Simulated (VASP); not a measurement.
Crystal: Cr.

```xyz
1
Lattice="-1.4589 1.4589 1.4589 1.4589 -1.4589 1.4589 1.4589 1.4589 -1.4589" Properties=species:S:1:pos:R:3 pbc="T T T"
Cr    0.0000    0.0000    0.0000
```

| Property | Result |
| --- | --- |
| Program | VASP 6.6.1 |
| Task | relaxation of cell and atoms |
| Functional | PBEsol |
| Potentials or basis | VASP PAW PBE potentials, release 64 (Cr_pv) |
| Cutoff | 600 eV |
| k mesh | 10 × 10 × 10 |
| Occupations | gaussian, width 0.1 eV |
| Spin | no spin polarisation |

At the start: pressure -24.3 GPa; volume 12.42 Å³/atom.

Problem. How do energy, volume and symmetry change on relaxing?

Solution. Over 4 steps the energy falls by 107.0 meV/atom and the volume is 11.15 Å³/atom (-10.2 %); space group Im-3m (No. 229, to 0.05 Å).

The path:
```csv
step,energy change (eV),largest force (eV/Å),pressure (GPa),volume (Å³)
1,0.0000,0.0000,-24.26,12.42
2,0.2410,0.0000,71.72,9.34
3,-0.1067,0.0000,-1.64,11.21
4,-0.1070,0.0000,-0.41,11.15
```

Final structure:
```
Cr
1.0
    -1.40749    1.40749    1.40749
     1.40749   -1.40749    1.40749
     1.40749    1.40749   -1.40749
Cr
1
Direct
  0.00000 0.00000 0.00000
```

Caveat: the PAW data sets were made with another functional, which shifts forces and pressure a little; the run has no spin polarisation.

Timing: the PBEsol cell relaxation behind this took 14 s of wall time on one MPI rank of Intel Xeon Platinum 8375C (Ice Lake). The command was `mpirun -np 1 vasp_std > vasp.out`. The host was shared with other jobs.
